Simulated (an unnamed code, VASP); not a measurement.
## MgO: VASP beside the unnamed code

The input INCAR:

```
SYSTEM = MgO
ALGO     = Normal         ! electronic algorithm
EDIFF    = 1E-6           ! SCF threshold, eV
ENCUT    = 520            ! plane-wave cutoff, eV
ISIF     = 2              ! what is computed and relaxed
ISMEAR   = 0              ! smearing method
LASPH    = .TRUE.         ! aspherical terms in the spheres
LCHARG   = .FALSE.        ! write CHGCAR
LREAL    = .FALSE.        ! projectors in reciprocal space
LWAVE    = .FALSE.        ! write WAVECAR
NBANDS   = 26             ! bands
NELM     = 100            ! most SCF steps
PREC     = Accurate       ! precision mode
SIGMA    = 0.05           ! smearing width, eV
```

KPOINTS

```
k-points
0
G
  6 6 6
  0 0 0
```

File POSCAR:

```
MgO
1.0
    4.1607146133      0.0000000000      0.0000000000
    0.0000000000     -4.1607146133      0.0000000000
    0.0000000000      0.0000000000     -4.1607146133
Mg O
4 4
Direct
    0.0000000000      1.0000000000      1.1249785309
    0.5000000000      0.5000000000      1.0000000000
    0.5000000000      1.0000000000      0.5000000000
    0.0000000000      0.5000000000      0.5000000000
    0.5000000000      0.0000000000      0.0000000000
    0.0000000000      0.5000000000      0.0000000000
    0.0000000000      0.0000000000      0.5000000000
    0.5000000000      0.5000000000      0.5000000000
```

Input for the unnamed code:

```yaml
crystal:
  lattice:
    - [4.1607146133, 0.0, 0.0]
    - [0.0, -4.1607146133, 0.0]
    - [0.0, 0.0, -4.1607146133]
  atoms:
    - { symbol: Mg, position: [0.0, 1.0, 1.1249785309] }
    - { symbol: Mg, position: [0.5, 0.5, 1.0] }
    - { symbol: Mg, position: [0.5, 1.0, 0.5] }
    - { symbol: Mg, position: [0.0, 0.5, 0.5] }
    - { symbol: O, position: [0.5, 0.0, 0.0] }
    - { symbol: O, position: [0.0, 0.5, 0.0] }
    - { symbol: O, position: [0.0, 0.0, 0.5] }
    - { symbol: O, position: [0.5, 0.5, 0.5] }
basis:
  ecutwfc: 420
kpoints:
  mp_grid: { grid: [6, 6, 6] }
hamiltonian:
  xc: lda
  pseudopotentials: { kind: paw, paw: { folder: soft_1 } }
scf:
  occupations: { method: gaussian, width: 0.05 }
output:
  forces: true
  stress: true
  eigenvalues: true
```

Alike in both runs: task single point; functional LDA; k mesh 6 × 6 × 6; occupations gaussian, width 0.05 eV; no spin polarisation.

```csv
,VASP,unnamed code
version,VASP 6.6.1,unnamed code
potentials or method,"VASP PAW LDA potentials, release 64 (Mg, O), cutoff 520 eV","scalar-relativistic, plane waves, PAW"
valence electrons in the cell,32,64
```

```tsv
	VASP	unnamed code	unnamed code less VASP
gap on the k mesh at the Fermi level (eV)	4.92	4.92	0.000
least direct gap on the mesh (eV)	4.92	4.92	0.000
pressure (GPa)	11.1	12.0	+0.90
traceless stress, the component that is largest in VASP (GPa)	23.72	22.13	-1.588
rms of the force components (eV/Å)	3.514	3.298	-0.2161
```

LDA's correlation is that of Perdew and Zunger in VASP and of Perdew and Wang (1992) in the unnamed code. Atom by atom the forces differ by 0.219 eV/Å (rms over components). VASP's potentials hold 32 valence electrons a cell and the unnamed code's 64, so a difference there can come from the potentials and not from the codes.

How long it took:

|  | VASP | unnamed code |
| --- | --- | --- |
| wall time | not given | 10 s |
| run on | 1 core | 2 threads |
| processor | Intel Xeon Platinum 8488C (Sapphire Rapids) | Arm Neoverse N1 |
| launch command | `mpirun -np 1 vasp_std > vasp.out` | `dft run input.yaml --threads 2 --pin off --max-ram 4096MiB --backend cpu --events-out ev --progress --plain --runs-dir out` |

Each run was timed once on a shared host, so it is rough. A run may also have computed things that aren't shown. The unnamed code was a development build. These times show the scale of the cost.
